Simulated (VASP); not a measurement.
Bi:

```xyz
1
Lattice="-1.9814 1.9814 1.9814 1.9814 -1.9814 1.9814 1.9814 1.9814 -1.9814" Properties=species:S:1:pos:R:3 pbc="T T T"
Bi    0.0000    0.0000    0.0000
```

This isn't the form of Bi at room conditions, which is rhombohedral.

```yaml
Program: VASP 6.6.1
Task: relaxation of cell and atoms
Functional: PBEsol
Dispersion: D3(BJ)
Potentials_or_basis: VASP PAW PBE potentials, release 64 (Bi_d)
Cutoff: 500 eV
k_mesh: 16 × 16 × 16
Occupations: gaussian, width 0.1 eV
Spin: no spin polarisation
```

At the start: pressure -4.9 GPa; volume 31.12 Å³/atom.

Q: How do energy, volume and symmetry change on relaxing?

A: Over 6 steps the energy falls by 45.1 meV/atom and the volume is 28.45 Å³/atom (-8.6 %); space group Im-3m (No. 229, to 0.1 Å) before and after.

The path:
```tsv
step	energy change (eV)	largest force (eV/Å)	pressure (GPa)	volume (Å³)
1	0.0000	0.0000	-4.93	31.12
2	-0.0273	0.0000	4.18	27.00
3	-0.0451	0.0000	-0.03	28.46
4	-0.0451	0.0000	0.11	28.41
5	-0.0451	0.0000	-0.07	28.48
6	-0.0451	0.0000	0.00	28.45
```

Final structure:
```cif
data_structure
_symmetry_space_group_name_H-M 'P 1'
_symmetry_Int_Tables_number 1
_cell_length_a 3.3310
_cell_length_b 3.3310
_cell_length_c 3.3310
_cell_angle_alpha 109.471
_cell_angle_beta 109.471
_cell_angle_gamma 109.471
_cell_volume 28.45
loop_
_atom_site_label
_atom_site_type_symbol
_atom_site_fract_x
_atom_site_fract_y
_atom_site_fract_z
_atom_site_occupancy
Bi1 Bi 0.00000 0.00000 0.00000 1
```

Caveat: the PAW data sets were made with another functional, which shifts forces and pressure a little.

Run time: the PBEsol+D3(BJ) cell relaxation behind this took 3.5 min of wall time on one MPI rank of Intel Xeon 8481C. The command was `mpirun -np 1 vasp_std > vasp.out`. The host was shared, so the time is rough.
